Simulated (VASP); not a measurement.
# GeC2N4 (Pn-3m) in VASP: single point with r2SCAN

Aim: the single point of GeC2N4 with r2SCAN.

All numbers are computed with VASP 6.6.1; they aren't measurements. Logs are shortened: lines on timing, memory, paths and dates and some standing lists are left out, and cuts for length are marked.

## 1. The cell of the first run

The structure is cubic, space group Pn-3m (No. 224). Conventional cell: a = 6.229 Å, b = 6.229 Å, c = 6.229 Å, α = 90.00°, β = 90.00°, γ = 90.00°. Within 1.5 Å of N (site symmetry 3m) lie 1 C at 1.11 Å. Within 1.5 Å of C (site symmetry -3m) lie 2 N at 1.11 Å. Within 2.1 Å of Ge (site symmetry -43m) lie 4 N at 1.59 Å.

## 2. Single point, r2SCAN

Contents of POSCAR:

```
GeC2N4
1.0
    6.2285740000      0.0000000000      0.0000000000
    0.0000000000      6.2285740000      0.0000000000
    0.0000000000      0.0000000000      6.2285740000
N C Ge
8 4 2
Direct
    0.1030000000      0.1030000000      0.1030000000
    0.8970000000      0.6030000000      0.6030000000
    0.3970000000      0.3970000000      0.1030000000
    0.6030000000      0.8970000000      0.6030000000
    0.1030000000      0.3970000000      0.3970000000
    0.8970000000      0.8970000000      0.8970000000
    0.3970000000      0.1030000000      0.3970000000
    0.6030000000      0.6030000000      0.8970000000
    0.0000000000      0.0000000000      0.0000000000
    0.0000000000      0.5000000000      0.5000000000
    0.5000000000      0.5000000000      0.0000000000
    0.5000000000      0.0000000000      0.5000000000
    0.2500000000      0.2500000000      0.2500000000
    0.7500000000      0.7500000000      0.7500000000
```

Contents of INCAR.step1:

```
SYSTEM = GeC2N4
ALGO = Normal ; EDIFF = 1E-5
ENCUT = 660 ; GGA = PE
GGA_COMPAT = .False. ; ISMEAR = -1
LASPH = .True. ; LCHARG = .False.
LREAL = .False. ; LWAVE = .True.
NBANDS = 55 ; NELM = 120
PREC = Accurate ; SIGMA = 0.0395
```

Contents of INCAR.step2:

```
SYSTEM = GeC2N4
ALGO = Normal ; EDIFF = 1E-6
ENCUT = 660 ; GGA_COMPAT = .False.
ISIF = 2 ; ISMEAR = -1
ISTART = 1 ; LASPH = .True.
LCHARG = .False. ; LMIXTAU = .True.
LREAL = .False. ; LWAVE = .False.
METAGGA = R2SCAN ; NBANDS = 55
NELM = 120 ; PREC = Accurate
SIGMA = 0.0395
```

Contents of KPOINTS:

```
k-points
0
Gamma
  4 4 4
  0 0 0
```

Potentials or basis: VASP PAW PBE potentials, release 64 (N, C, Ge_d).

Started as:

```
cat potpaw_PBE.64/N/POTCAR potpaw_PBE.64/C/POTCAR potpaw_PBE.64/Ge_d/POTCAR > POTCAR
cp INCAR.step1 INCAR
mpirun -np 1 vasp_std > vasp.out
cp INCAR.step2 INCAR
mpirun -np 1 vasp_std > vasp.out
```

OUTCAR:

```text
SYSTEM = GeC2N4
   EDIFF = 1E-6
   ENCUT = 660
   ISIF = 2
   ISMEAR = -1
   ISTART = 1
   LASPH = .True.
   LREAL = .False.
   METAGGA = R2SCAN
   NELM = 120
   PREC = Accurate

 ion  position               nearest neighbor table
   1  0.103  0.103  0.103-   9 1.11  13 1.59
   2  0.897  0.603  0.603-  10 1.11  14 1.59
   3  0.397  0.397  0.103-  11 1.11  13 1.59
   4  0.603  0.897  0.603-  12 1.11  14 1.59
   5  0.103  0.397  0.397-  10 1.11  13 1.59
   6  0.897  0.897  0.897-   9 1.11  14 1.59
   7  0.397  0.103  0.397-  12 1.11  13 1.59
   8  0.603  0.603  0.897-  11 1.11  14 1.59
   9  0.000  0.000  0.000-   1 1.11   6 1.11
  10  0.000  0.500  0.500-   2 1.11   5 1.11
  11  0.500  0.500  0.000-   3 1.11   8 1.11
  12  0.500  0.000  0.500-   4 1.11   7 1.11
  13  0.250  0.250  0.250-   1 1.59   3 1.59   5 1.59   7 1.59
  14  0.750  0.750  0.750-   2 1.59   4 1.59   6 1.59   8 1.59

  LATTYP: Found a simple cubic cell.
 ALAT       =     6.2285740000

  Lattice vectors:

 A1 = (   6.2285740000,   0.0000000000,   0.0000000000)
 A2 = (   0.0000000000,   6.2285740000,   0.0000000000)
 A3 = (   0.0000000000,   0.0000000000,   6.2285740000)

Analysis of symmetry for initial positions (statically):
=====================================================================
 Subroutine PRICEL returns:
 Original cell was already a primitive cell.

 Routine SETGRP: Setting up the symmetry group for a
 simple cubic supercell.

 Subroutine GETGRP returns: Found 48 space group operations
 (whereof 12 operations were pure point group operations)
 out of a pool of 48 trial point group operations.

The static configuration has the point symmetry D_3d.
 The point group associated with its full space group is O_h .

Analysis of symmetry for dynamics (positions and initial velocities):
=====================================================================
 Subroutine PRICEL returns:
 Original cell was already a primitive cell.

 Routine SETGRP: Setting up the symmetry group for a
 simple cubic supercell.

 Subroutine GETGRP returns: Found 48 space group operations
 (whereof 12 operations were pure point group operations)
 out of a pool of 48 trial point group operations.

The dynamic configuration has the point symmetry D_3d.
 The point group associated with its full space group is O_h .

 Subroutine INISYM returns: Found 48 space group operations
 (whereof 12 operations are pure point group operations),
 and found     1 'primitive' translations

----------------------------------------------------------------------------------------

                                     Primitive cell

  volume of cell :     241.6384

  direct lattice vectors                    reciprocal lattice vectors
     6.228574000  0.000000000  0.000000000     0.160550392  0.000000000  0.000000000
     0.000000000  6.228574000  0.000000000     0.000000000  0.160550392  0.000000000
     0.000000000  0.000000000  6.228574000     0.000000000  0.000000000  0.160550392

  length of vectors
     6.228574000  6.228574000  6.228574000     0.160550392  0.160550392  0.160550392

  position of ions in fractional coordinates (direct lattice)
     0.103000000  0.103000000  0.103000000
     0.897000000  0.603000000  0.603000000
     0.397000000  0.397000000  0.103000000
     0.603000000  0.897000000  0.603000000
     0.103000000  0.397000000  0.397000000
     0.897000000  0.897000000  0.897000000
     0.397000000  0.103000000  0.397000000
     0.603000000  0.603000000  0.897000000
     0.000000000  0.000000000  0.000000000
     0.000000000  0.500000000  0.500000000
     0.500000000  0.500000000  0.000000000
     0.500000000  0.000000000  0.500000000
     0.250000000  0.250000000  0.250000000
     0.750000000  0.750000000  0.750000000

  ion indices of the primitive-cell ions
   primitive index   ion index
                 1           1
                 2           2
                 3           3
                 4           4
                 5           5
                 6           6
                 7           7
                 8           8
                 9           9
                10          10
                11          11
                12          12
                13          13
                14          14

----------------------------------------------------------------------------------------

 KPOINTS: k-points

Automatic generation of k-mesh.
 Grid dimensions read from file:
 generate k-points for:    4    4    4

 Generating k-lattice:

  Cartesian coordinates                     Fractional coordinates (reciprocal lattice)
     0.040137598  0.000000000  0.000000000     0.250000000  0.000000000  0.000000000
     0.000000000  0.040137598  0.000000000     0.000000000  0.250000000  0.000000000
     0.000000000  0.000000000  0.040137598     0.000000000  0.000000000  0.250000000

  Length of vectors
     0.040137598  0.040137598  0.040137598

  Shift w.r.t. Gamma in fractional coordinates (k-lattice)
     0.000000000  0.000000000  0.000000000

 Subroutine IBZKPT returns following result:
 ===========================================

 Found     10 irreducible k-points:

 Following reciprocal coordinates:
            Coordinates               Weight
  0.000000  0.000000  0.000000      1.000000
  0.250000  0.000000  0.000000      6.000000
  0.500000  0.000000  0.000000      3.000000
  0.250000  0.250000  0.000000     12.000000
  0.500000  0.250000  0.000000     12.000000
  0.500000  0.500000  0.000000      3.000000
  0.250000  0.250000  0.250000      8.000000
  0.500000  0.250000  0.250000     12.000000
  0.500000  0.500000  0.250000      6.000000
  0.500000  0.500000  0.500000      1.000000
   k-points           NKPTS =     10   k-points in BZ     NKDIM =     10   number of bands    NBANDS=     55
   number of dos      NEDOS =    301   number of ions     NIONS =     14
   total plane-waves  NPLWV = 157464
   dimension x,y,z NGX =    54 NGY =   54 NGZ =   54
   dimension x,y,z NGXF=   108 NGYF=  108 NGZF=  108
   ions per type =               8   4   2
   NGX,Y,Z   is equivalent  to a cutoff of  14.41, 14.41, 14.41 a.u.
   NGXF,Y,Z  is equivalent  to a cutoff of  28.83, 28.83, 28.83 a.u.
 SYSTEM =  GeC2N4
   PREC   = accura    normal or accurate (medium, high low for compatibility)
   ISTART =      1    job   : 0-new  1-cont  2-samecut
   ICHARG =      0    charge: 1-file 2-atom 10-const
   ISPIN  =      1    spin polarized calculation?
   LNONCOLLINEAR =      F non collinear calculations
   LSORBIT =      F    spin-orbit coupling
   LASPH  =      T    aspherical Exc in radial PAW
   ENCUT  =  660.0 eV  48.51 Ry    6.96 a.u.  13.05 13.05 13.05*2*pi/ulx,y,z
   NELM   =    120;   NELMIN=  2; NELMDL=  0     # of ELM steps
   EDIFF  = 0.1E-05   stopping-criterion for ELM
   LREAL  =      F    real-space projection
   EDIFFG = 0.1E-04   stopping-criterion for IOM
   NSW    =      0    number of steps for IOM
   IBRION =     -1    ionic relax: 0-MD 1-quasi-New 2-CG
   NFREE  =      0    steps in history (QN), initial steepest desc. (CG)
   ISIF   =      2    stress and relaxation
   ISYM   =      2    0-nonsym 1-usesym 2-fastsym
   POTIM  = 0.5000    time-step for ionic-motion
   TEBEG  =    0.0;   TEEND  =   0.0 temperature during run
   PSTRESS=    0.0 pullay stress
   NELECT =      84.0000    total number of electrons
   NUPDOWN=      -1.0000    fix difference up-down
   EMIN   =  10.00;   EMAX   =-10.00  energy-range for DOS
   EFERMI =   0.00;   METHOD = LEGACY
   ISMEAR =    -1;   SIGMA  =   0.04  broadening in eV -4-tet -1-fermi 0-gaus
   EFERMI_NEDOS =   21; number of points for ismear=-14 and -15
   IALGO  =     38    algorithm
   IMIX   =      4    mixing-type and parameters
     AMIX     =   0.40;   BMIX     =  1.00
     AMIX_MAG =   1.60;   BMIX_MAG =  1.00
  volume/ion in A,a.u.               =      17.26       116.48
  Fermi-wavevector in a.u.,A,eV,Ry     =   1.151099  2.175261 18.028109  1.325029
  Thomas-Fermi vector in A             =   2.287759
   LORBIT       =      0    0 simple, 1 ext, 2 COOP (PROOUT), +10 PAW based schemes
   METAGGA = R2SCAN    functional components
   LHFCALC =     F    Hartree Fock is set to
   AEXX    =    0.0000 exact exchange contribution
   IVDW    =     0    specifies the selected vdW correction
   LEPSILON=     F    determine dielectric tensor
   LRPA    =     F    only Hartree local field effects (RPA)
 non-spin polarized calculation
  energy-cutoff  :      660.00
  volume of cell :      241.64
 maximum number of plane-waves:      9332
 NGX is ok and might be reduce to    54

 number of electron      84.0000055 magnetization

 Free energy of the ion-electron system (eV)
  ---------------------------------------------------
  ext. energy  EPLUGINS =         0.00000000
  ---------------------------------------------------
  free energy    TOTEN  =      -126.82284008 eV

  energy without entropy =     -126.82284008  energy(sigma->0) =     -126.82284008

 E-fermi :  -0.0828     XC(G=0):  -7.5946

 val. band max:       -1.0061034759   @ k =   0.0000   0.0000   0.0000
 cond. band min:       3.7635564536   @ k =   0.0000   0.0000   0.0000
 fundamental gap:      4.7696599295
 Fermi energy:        -0.0827697439

 k-point     1 :       0.0000    0.0000    0.0000
  band No.  band energies     occupation
      1     -25.4482      2.00000
      2     -25.4482      2.00000
      3     -25.4482      2.00000
      4     -25.4335      2.00000
      5     -25.4335      2.00000
      6     -25.4335      2.00000
[... 46 lines left out ...]
     53       7.9651      0.00000
     54       8.8567      0.00000
[... 511 lines left out ...]
     53       7.1464      0.00000
     54       7.5484      0.00000
 [bands above 54 left out]

------------------------ aborting loop because EDIFF is reached ----------------------------------------

  FORCE on cell =-STRESS in cart. coord.  units (eV):
  Direction    XX          YY          ZZ          XY          YZ          ZX
  --------------------------------------------------------------------------------------
  -------------------------------------------------------------------------------------
  Total       78.7372636     78.7372636     78.7372636     -0.0000000      0.0000000      0.0000000
  in kB      522.0655237    522.0655237    522.0655237     -0.0000000      0.0000000      0.0000000
  external PRESSURE =     522.0655237 kB  Pullay stress =       0.0000000 kB

 VOLUME and BASIS-vectors are now :
 -----------------------------------------------------------------------------
  energy-cutoff  :      660.00
  volume of cell :      241.64
      direct lattice vectors                 reciprocal lattice vectors
     6.228574000  0.000000000  0.000000000     0.160550392  0.000000000  0.000000000
     0.000000000  6.228574000  0.000000000     0.000000000  0.160550392  0.000000000
     0.000000000  0.000000000  6.228574000     0.000000000  0.000000000  0.160550392

 POSITION                                       TOTAL-FORCE (eV/Angst)
 -----------------------------------------------------------------------------------
      0.64154      0.64154      0.64154         1.727010      1.727010      1.727010
      5.58703      3.75583      3.75583        -1.727010      1.727010      1.727010
      2.47274      2.47274      0.64154        -1.727010     -1.727010      1.727010
      3.75583      5.58703      3.75583         1.727010     -1.727010      1.727010
      0.64154      2.47274      2.47274         1.727010     -1.727010     -1.727010
      5.58703      5.58703      5.58703        -1.727010     -1.727010     -1.727010
      2.47274      0.64154      2.47274        -1.727010      1.727010     -1.727010
      3.75583      3.75583      5.58703         1.727010      1.727010     -1.727010
      0.00000      0.00000      0.00000         0.000000      0.000000      0.000000
      0.00000      3.11429      3.11429         0.000000      0.000000      0.000000
      3.11429      3.11429      0.00000         0.000000      0.000000      0.000000
      3.11429      0.00000      3.11429         0.000000      0.000000      0.000000
      1.55714      1.55714      1.55714         0.000000      0.000000      0.000000
      4.67143      4.67143      4.67143         0.000000      0.000000      0.000000
 -----------------------------------------------------------------------------------
    total drift:                                0.000000      0.000000      0.000000

  FREE ENERGIE OF THE ION-ELECTRON SYSTEM (eV)
  ---------------------------------------------------
  free  energy   TOTEN  =      -126.8228400781 eV

  energy  without entropy=     -126.8228400780  energy(sigma->0) =     -126.82284008
```

It took 15 min on 1 thread of Oxide Virtual Turin-like, shared host; peak memory 0.48 GiB.

Results:

* Free energy: -126.8228 eV
* Pressure: 52.2 GPa
* Largest force: 2.991 eV/Å
* Band gap on the k mesh: 4.77 eV

Forces on the atoms (eV/Å):
```
N    1.727  1.727  1.727
N   -1.727  1.727  1.727
N   -1.727 -1.727  1.727
N    1.727 -1.727  1.727
N    1.727 -1.727 -1.727
N   -1.727 -1.727 -1.727
N   -1.727  1.727 -1.727
N    1.727  1.727 -1.727
C    0.000  0.000  0.000
C    0.000  0.000  0.000
C    0.000  0.000  0.000
C    0.000  0.000  0.000
Ge   0.000  0.000  0.000
Ge   0.000  0.000  0.000
```

Levels at points of the mesh, in eV from the valence-band top:
| k point | band 40 | band 41 | band 42 | band 43 | band 44 | band 45 |
| --- | --- | --- | --- | --- | --- | --- |
| (0.00, 0.00, 0.00) | 0.00 | 0.00 | 0.00 | 4.77 | 6.57 | 6.57 |
| (0.50, 0.00, 0.00) | -0.72 | -0.42 | -0.42 | 5.95 | 5.95 | 7.10 |
| (0.50, 0.50, 0.00) | -0.76 | -0.45 | -0.45 | 6.64 | 6.64 | 6.96 |
| (0.50, 0.50, 0.50) | -0.03 | -0.03 | -0.03 | 6.30 | 6.30 | 6.30 |

Caveat: the cell stands under pressure; the PAW data sets were made with another functional, which shifts forces and pressure a little.
